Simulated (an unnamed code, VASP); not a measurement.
## One calculation of LaSb, two programs

POSCAR

```
LaSb
1.0
    0.0000000000      3.6369725289      3.6369725289
    3.6369725289      0.0000000000      3.6369725289
    3.6369725289      3.6369725289      0.0000000000
La Sb
1 1
Direct
    0.0000000000      0.0000000000      0.0000000000
    0.2500000000      0.2500000000      0.2500000000
```

Contents of INCAR.step1:

```
SYSTEM = LaSb
ALGO = Normal
EDIFF = 1E-5
ENCUT = 400
GGA = PE
GGA_COMPAT = .FALSE.
ISIF = 2
ISMEAR = 0
LASPH = .TRUE.
LCHARG = .FALSE.
LMAXMIX = 6
LREAL = .FALSE.
LWAVE = .TRUE.
NBANDS = 15
NELM = 200
PREC = Accurate
SIGMA = 0.01
```

The input INCAR.step2:

```
SYSTEM = LaSb
AEXX = 0.3
ALGO = Normal
EDIFF = 1E-6
ENCUT = 400
GGA = PE
GGA_COMPAT = .FALSE.
HFSCREEN = 0.3
ISIF = 2
ISMEAR = 0
ISTART = 1
LASPH = .TRUE.
LCHARG = .FALSE.
LHFCALC = .TRUE.
LMAXMIX = 6
LREAL = .FALSE.
LWAVE = .FALSE.
NBANDS = 15
NELM = 200
PREC = Accurate
PRECFOCK = Normal
SIGMA = 0.01
```

Contents of KPOINTS:

```
k-points
0
G
  4 4 4
  0 0 0
```

Input for the unnamed code:

```yaml
crystal:
  lattice:
    - [0.0, 3.6369725289, 3.6369725289]
    - [3.6369725289, 0.0, 3.6369725289]
    - [3.6369725289, 3.6369725289, 0.0]
  atoms:
    - { symbol: La, position: [0.0, 0.0, 0.0] }
    - { symbol: Sb, position: [0.25, 0.25, 0.25] }
kpoints:
  mp_grid: { grid: [4, 4, 4] }
hamiltonian:
  xc: { exchange: pbe, correlation: pbe, exx: { coeff: 0.3, omega: 0.3 } }
scf:
  occupations: { method: fixed }
  n_extra_bands: 4
output:
  forces: true
  stress: true
  eigenvalues: true
```

Alike in both runs: task single point; functional PBE-based screened hybrid with 30 % exact exchange with a share of 0.3 of exact exchange and HFSCREEN = 0.3; k mesh 4 × 4 × 4; no spin polarisation.

|  | VASP | unnamed code |
| --- | --- | --- |
| version | VASP 6.6.1 | unnamed code |
| potentials or method | VASP PAW PBE potentials, release 64 (La, Sb) | plane waves |
| plane-wave cutoff (eV) | 400 | 420 |
| occupations | gaussian, width 0.01 eV | fixed |
| valence electrons in the cell | 16 | 26 |

The unnamed code gave:

| Item | Value |
| --- | --- |
| gap on the k mesh at the Fermi level (eV) | 1.76 |
| pressure (GPa) | -0.1 |

Question: Which values does VASP return?

Answer: gap on the k mesh at the Fermi level (eV): 1.81; pressure (GPa): -0.4.

VASP's potentials were made for PBE, not for PBE-based screened hybrid with 30 % exact exchange. VASP's potentials hold 16 valence electrons a cell and the unnamed code's 26, so a difference there can come from the potentials and not from the codes. The unnamed code's warnings: stress exchange threshold loose, stress scf threshold loose.

Spin-orbit coupling is off throughout.

Cost of the runs:

|  | unnamed code | VASP |
| --- | --- | --- |
| wall time | 20 s | not given |
| run on | 4 threads | 1 core |
| processor | Arm Neoverse V1 | Intel Xeon 8481C |
| launch command | `dft run input.yaml --threads 4 --pin off --max-ram 3686MiB --backend cpu --events-out ev --progress --plain --runs-dir out` | `mpirun -np 1 vasp_std > vasp.out` |

Each time is that of a single run on a host shared with other jobs, which can slow it. A time includes anything else that the run computed. The unnamed code was a development build. These times show the scale of the cost.
